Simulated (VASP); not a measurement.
# TaN (Fm-3m) in VASP: single point with PBE+U

Aim: the single point of TaN with PBE+U.

Everything below comes from runs of VASP 6.6.1. Logs are shortened: lines on timing, memory, paths and dates and some standing lists are left out, and cuts for length are marked.

## Step 1: The cell of the first run

The structure is cubic, space group Fm-3m (No. 225). Conventional cell: a = 4.358 Å, b = 4.358 Å, c = 4.358 Å, α = 90.00°, β = 90.00°, γ = 90.00°. Ta (site symmetry m-3m) has 6 N at 2.18 Å within 2.9 Å. N (site symmetry m-3m) has 6 Ta at 2.18 Å within 2.9 Å.

## Step 2: Single point, PBE+U, collinear spin, zero start

The input, INCAR:

```
ALGO = Normal ; EDIFF = 1E-6
ENCUT = 600 ; GGA = PE
GGA_COMPAT = False ; ISIF = 2
ISMEAR = 0 ; ISPIN = 2
LASPH = True ; LCHARG = True
LDAU = True ; LDAUJ = 0 0
LDAUL = 2 -1 ; LDAUPRINT = 1
LDAUTYPE = 2 ; LDAUU = 2 0
LELF = True ; LMAXMIX = 4
LORBIT = 11 ; LREAL = False
LVHAR = True ; LWAVE = False
MAGMOM = 0 0 ; NBANDS = 19
NELM = 200 ; PREC = Accurate
SIGMA = 0.05
```

The input, KPOINTS:

```
k-points
0
Gamma
  7 7 7
```

The input, POSCAR:

```
TaN
1.0
    0.0000000000      2.1790013100      2.1790013100
    2.1790013100      0.0000000000      2.1790013100
    2.1790013100      2.1790013100      0.0000000000
Ta N
1 1
Direct
    0.5000000000      0.5000000000      0.5000000000
    0.0000000000      0.0000000000      0.0000000000
```

Potentials or basis: VASP PAW PBE potentials, release 64 (Ta_pv, N).

Launch:

```sh
$ cat potpaw_PBE.64/Ta_pv/POTCAR potpaw_PBE.64/N/POTCAR > POTCAR
$ mpirun -np 1 vasp_std > vasp.out
```

OUTCAR:

```text
EDIFF = 1E-6
   ENCUT = 600
   GGA = PE
   ISIF = 2
   ISMEAR = 0
   ISPIN = 2
   LASPH = True
   LORBIT = 11
   LREAL = False
   NELM = 200
   PREC = Accurate

 ion  position               nearest neighbor table
   1  0.500  0.500  0.500-   2 2.18   2 2.18   2 2.18   2 2.18   2 2.18   2 2.18
   2  0.000  0.000  0.000-   1 2.18   1 2.18   1 2.18   1 2.18   1 2.18   1 2.18

  LATTYP: Found a face centered cubic cell.
 ALAT       =     4.3580026200

  Lattice vectors:

 A1 = (   0.0000000000,   2.1790013100,   2.1790013100)
 A2 = (   2.1790013100,   0.0000000000,   2.1790013100)
 A3 = (   2.1790013100,   2.1790013100,   0.0000000000)

Analysis of symmetry for initial positions (statically):
=====================================================================
 Subroutine PRICEL returns:
 Original cell was already a primitive cell.

 Routine SETGRP: Setting up the symmetry group for a
 face centered cubic supercell.

 Subroutine GETGRP returns: Found 48 space group operations
 (whereof 48 operations were pure point group operations)
 out of a pool of 48 trial point group operations.

The static configuration has the point symmetry O_h .

Analysis of symmetry for dynamics (positions and initial velocities):
=====================================================================
 Subroutine PRICEL returns:
 Original cell was already a primitive cell.

 Routine SETGRP: Setting up the symmetry group for a
 face centered cubic supercell.

 Subroutine GETGRP returns: Found 48 space group operations
 (whereof 48 operations were pure point group operations)
 out of a pool of 48 trial point group operations.

The dynamic configuration has the point symmetry O_h .

Analysis of structural, dynamic, and magnetic symmetry:
=====================================================================
 Subroutine PRICEL returns:
 Original cell was already a primitive cell.

 Routine SETGRP: Setting up the symmetry group for a
 face centered cubic supercell.

 Subroutine GETGRP returns: Found 48 space group operations
 (whereof 48 operations were pure point group operations)
 out of a pool of 48 trial point group operations.

The overall configuration has the point symmetry O_h .

 Subroutine INISYM returns: Found 48 space group operations
 (whereof 48 operations are pure point group operations),
 and found     1 'primitive' translations

----------------------------------------------------------------------------------------

                                     Primitive cell

  volume of cell :      20.6920

  direct lattice vectors                    reciprocal lattice vectors
     0.000000000  2.179001310  2.179001310    -0.229462918  0.229462918  0.229462918
     2.179001310  0.000000000  2.179001310     0.229462918 -0.229462918  0.229462918
     2.179001310  2.179001310  0.000000000     0.229462918  0.229462918 -0.229462918

  length of vectors
     3.081573205  3.081573205  3.081573205     0.397441433  0.397441433  0.397441433

  position of ions in fractional coordinates (direct lattice)
     0.500000000  0.500000000  0.500000000
     0.000000000  0.000000000  0.000000000

  ion indices of the primitive-cell ions
   primitive index   ion index
                 1           1
                 2           2

----------------------------------------------------------------------------------------

 KPOINTS: k-points

Automatic generation of k-mesh.
 Grid dimensions read from file:
 generate k-points for:    7    7    7

 Generating k-lattice:

  Cartesian coordinates                     Fractional coordinates (reciprocal lattice)
    -0.032780417  0.032780417  0.032780417     0.142857143  0.000000000  0.000000000
     0.032780417 -0.032780417  0.032780417     0.000000000  0.142857143  0.000000000
[... 69 lines left out ...]
   EFERMI_NEDOS =   21; number of points for ismear=-14 and -15
   IALGO  =     38    algorithm
   IMIX   =      4    mixing-type and parameters
     AMIX     =   0.40;   BMIX     =  1.00
     AMIX_MAG =   1.60;   BMIX_MAG =  1.00
  volume/ion in A,a.u.               =      10.35        69.82
  Fermi-wavevector in a.u.,A,eV,Ry     =   1.502614  2.839528 30.719885  2.257848
  Thomas-Fermi vector in A             =   2.613831
   LORBIT       =     11    0 simple, 1 ext, 2 COOP (PROOUT), +10 PAW based schemes
 LDA+U is selected, type is set to LDAUTYPE =  2
   angular momentum for each species LDAUL =     2   -1
   U (eV)           for each species LDAUU =   2.0  0.0
   J (eV)           for each species LDAUJ =   0.0  0.0
   GGA     = PE    functional components
   LHFCALC =     F    Hartree Fock is set to
   AEXX    =    0.0000 exact exchange contribution
   IVDW    =     0    specifies the selected vdW correction
   LEPSILON=     F    determine dielectric tensor
   LRPA    =     F    only Hartree local field effects (RPA)
 spin polarized calculation
 Gauss-broadening in eV      SIGMA  =   0.05
  energy-cutoff  :      600.00
  volume of cell :       20.69
 maximum number of plane-waves:       701
 NGX is ok and might be reduce to    28

 number of electron      16.0000001 magnetization       0.0000450

atom =   1  type =  1  l = 2

 onsite density matrix

spin component  1

  0.2669  0.0000  0.0000 -0.0000  0.0000
  0.0000  0.2669 -0.0000 -0.0000 -0.0000
  0.0000 -0.0000  0.2130 -0.0000  0.0000
 -0.0000 -0.0000 -0.0000  0.2669  0.0000
  0.0000 -0.0000  0.0000  0.0000  0.2130

spin component  2

  0.2669  0.0000  0.0000 -0.0000  0.0000
  0.0000  0.2669 -0.0000 -0.0000 -0.0000
  0.0000 -0.0000  0.2130 -0.0000  0.0000
 -0.0000 -0.0000 -0.0000  0.2669  0.0000
  0.0000 -0.0000  0.0000  0.0000  0.2130

 occupancies and eigenvectors

  o =  0.2130  v =  0.0000  0.0000  0.0000  0.0000  0.0000  0.0000  0.0000  0.0888  0.0000 -0.9960      0.0000  0.0000  0.0000  0.0000  0.0000  0.0000  0.0000  0.0000  0.0000  0.0000
  o =  0.2130  v =  0.0000  0.0000  0.0000  0.0000  0.0000  0.0000 -0.0000 -0.9960  0.0000 -0.0888      0.0000  0.0000  0.0000  0.0000  0.0000  0.0000  0.0000  0.0000  0.0000  0.0000
  o =  0.2130  v =  0.0000  0.0000  0.0632 -0.0000 -0.9980  0.0000  0.0000  0.0000  0.0000  0.0000      0.0000  0.0000  0.0000  0.0000  0.0000  0.0000  0.0000  0.0000  0.0000  0.0000
  o =  0.2130  v =  0.0000 -0.0000 -0.9980  0.0000 -0.0632  0.0000  0.0000  0.0000  0.0000  0.0000      0.0000  0.0000  0.0000  0.0000  0.0000  0.0000  0.0000  0.0000  0.0000  0.0000
  o =  0.2669  v =  0.0000 -0.4623  0.0000 -0.8867 -0.0000  0.0000  0.0000  0.0000  0.0000  0.0000      0.0000  0.0000  0.0000  0.0000  0.0000  0.0000  0.0000  0.0000  0.0000  0.0000
  o =  0.2669  v =  0.0000  0.8867 -0.0000 -0.4623  0.0000  0.0000  0.0000  0.0000  0.0000  0.0000      0.0000  0.0000  0.0000  0.0000  0.0000  0.0000  0.0000  0.0000  0.0000  0.0000
  o =  0.2669  v =  1.0000  0.0000  0.0000  0.0000  0.0000  0.0000  0.0000  0.0000  0.0000  0.0000      0.0000  0.0000  0.0000  0.0000  0.0000  0.0000  0.0000  0.0000  0.0000  0.0000
  o =  0.2669  v =  0.0000  0.0000  0.0000  0.0000  0.0000  0.0000 -0.1697 -0.0000 -0.9855 -0.0000      0.0000  0.0000  0.0000  0.0000  0.0000  0.0000  0.0000  0.0000  0.0000  0.0000
  o =  0.2669  v =  0.0000  0.0000  0.0000  0.0000  0.0000  0.0000  0.9855 -0.0000 -0.1697  0.0000      0.0000  0.0000  0.0000  0.0000  0.0000  0.0000  0.0000  0.0000  0.0000  0.0000
  o =  0.2669  v =  0.0000  0.0000  0.0000  0.0000  0.0000  1.0000  0.0000  0.0000  0.0000  0.0000      0.0000  0.0000  0.0000  0.0000  0.0000  0.0000  0.0000  0.0000  0.0000  0.0000

 number of electron      16.0000001 magnetization      -0.0000038

 Free energy of the ion-electron system (eV)
  ---------------------------------------------------
  ext. energy  EPLUGINS =         0.00000000
  ---------------------------------------------------
  free energy    TOTEN  =       -19.94487401 eV

  energy without entropy =      -19.94411056  energy(sigma->0) =      -19.94449228

 E-fermi :  10.1250     XC(G=0): -13.5991

 val. band max:       10.0291073542   @ k =  -0.2857   0.1429   0.0000
 cond. band min:      10.1652057138   @ k =   0.2857   0.0000   0.0000
 fundamental gap:      0.1360983596
 Fermi energy:        10.1250049980

 spin component 1

 k-point     1 :       0.0000    0.0000    0.0000
  band No.  band energies     occupation
      1     -26.0821      1.00000
      2     -26.0821      1.00000
      3     -26.0821      1.00000
      4      -9.1105      1.00000
      5       6.1226      1.00000
      6       6.1226      1.00000
[... 416 lines left out ...]
      5       2.0244      1.00000
      6       3.0693      1.00000
[... 11 lines left out ...]
     18      30.0619      0.00000
     19      30.8740      0.00000
 Fermi energy:        10.1250049980

 spin component 2

 k-point     1 :       0.0000    0.0000    0.0000
  band No.  band energies     occupation
      1     -26.0821      1.00000
      2     -26.0821      1.00000
      3     -26.0821      1.00000
      4      -9.1105      1.00000
      5       6.1226      1.00000
      6       6.1226      1.00000
[... 417 lines left out ...]
      6       3.0693      1.00000
[... 11 lines left out ...]
     18      30.0619      0.00000
     19      30.8740      0.00000

------------------------ aborting loop because EDIFF is reached ----------------------------------------

  FORCE on cell =-STRESS in cart. coord.  units (eV):
  Direction    XX          YY          ZZ          XY          YZ          ZX
  --------------------------------------------------------------------------------------
  -------------------------------------------------------------------------------------
  Total        2.7814760      2.7814760      2.7814760      0.0000000      0.0000000      0.0000000
  in kB      215.3691214    215.3691214    215.3691214      0.0000000      0.0000000      0.0000000
  external PRESSURE =     215.3691214 kB  Pullay stress =       0.0000000 kB

 VOLUME and BASIS-vectors are now :
 -----------------------------------------------------------------------------
  energy-cutoff  :      600.00
  volume of cell :       20.69
      direct lattice vectors                 reciprocal lattice vectors
     0.000000000  2.179001310  2.179001310    -0.229462918  0.229462918  0.229462918
     2.179001310  0.000000000  2.179001310     0.229462918 -0.229462918  0.229462918
     2.179001310  2.179001310  0.000000000     0.229462918  0.229462918 -0.229462918

 POSITION                                       TOTAL-FORCE (eV/Angst)
 -----------------------------------------------------------------------------------
      2.17900      2.17900      2.17900         0.000000      0.000000     -0.000000
      0.00000      0.00000      0.00000        -0.000000     -0.000000      0.000000
 -----------------------------------------------------------------------------------
    total drift:                                0.000000      0.000000      0.000000

  FREE ENERGIE OF THE ION-ELECTRON SYSTEM (eV)
  ---------------------------------------------------
  free  energy   TOTEN  =       -19.9448740071 eV

  energy  without entropy=      -19.9441105588  energy(sigma->0) =      -19.94449228

 total charge

# of ion       s       p       d       tot
------------------------------------------
    1        0.289   6.244   2.403   8.936
    2        1.228   2.574   0.000   3.802
--------------------------------------------------
tot          1.518   8.818   2.403  12.738

 magnetization (x)

# of ion       s       p       d       tot
------------------------------------------
    1        0.000   0.000   0.000   0.000
    2       -0.000   0.000   0.000  -0.000
--------------------------------------------------
tot         -0.000   0.000   0.000   0.000
```

Wall time 16 s (1 thread of Intel Xeon 8481C, shared host); peak memory 0.18 GiB.

Results:

```yaml
Free_energy: -19.9449 eV
Pressure: 21.5 GPa
Band_gap_on_the_k_mesh: zero (filled and empty bands overlap)
Net_moment: 0.00 μB per cell
Valence_electrons_inside_the_program's_atomic_spheres: Ta 8.94; N 3.80
```

Eigenvalues of the final occupation matrices:
| site | spin | trace | eigenvalues |
| --- | --- | --- | --- |
| site 1 d | 1 | 1.23 | 0.21 0.21 0.27 0.27 0.27 |
| site 1 d | 2 | 1.23 | 0.21 0.21 0.27 0.27 0.27 |

Caveat: the cell stands under pressure; spin-orbit coupling is left out, which moves the levels of the heavy elements.

The gap in the log of VASP goes by the Fermi energy; the results here count the filled bands.